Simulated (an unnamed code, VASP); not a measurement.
Cd3HgO4 in VASP and in the unnamed code

```xyz
8
Lattice="3.3892 0.0000 0.0000 0.0000 3.3892 0.0000 0.0000 0.0000 9.6896" Properties=species:S:1:pos:R:3 pbc="T T T"
Cd    0.0000    0.0000    7.2322
Cd    0.0000    0.0000    2.4574
Cd    1.6946    1.6946    4.8448
Hg    1.6946    1.6946    0.0000
O     0.0000    0.0000    0.0000
O     1.6946    1.6946    2.4838
O     0.0000    0.0000    4.8448
O     1.6946    1.6946    7.2058
```

Alike in both runs: task single point; functional PBE; k mesh 12 × 12 × 4; occupations gaussian, width 0.1 eV; no spin polarisation.

|  | VASP | unnamed code |
| --- | --- | --- |
| version | VASP 6.6.1 | unnamed code |
| potentials or method | VASP PAW PBE potentials, release 64 (Cd, Hg, O) | scalar-relativistic, plane waves, PAW |
| plane-wave cutoff (eV) | 600 | 420 |
| valence electrons in the cell | 72 | 104 |

|  | VASP | unnamed code | unnamed code less VASP |
| --- | --- | --- | --- |
| gap on the k mesh at the Fermi level (eV) | none | none | - |
| pressure (GPa) | 0.9 | 0.0 | -0.95 |
| rms of the force components (eV/Å) | 0.005 | 0.001 | -0.0043 |

Atom by atom the forces differ by 0.006 eV/Å (rms over components). A gap of «none» marks a metal or a gap that the smearing closes. VASP's potentials hold 72 valence electrons a cell and the unnamed code's 104, so a difference there can come from the potentials and not from the codes.

Neither program's run includes spin-orbit coupling.

Run times:

- unnamed code: 35 s of wall time on 4 threads of an Intel Xeon Platinum 8259CL (Skylake/Cascade Lake), started by `dft run input.yaml --threads 4 --pin off --max-ram 8192MiB --backend cpu --events-out ev --progress --plain --runs-dir out`.

Each time is that of a single run on a host shared with other jobs, which can slow it. A time includes anything else that the run computed. The unnamed code was a development build.
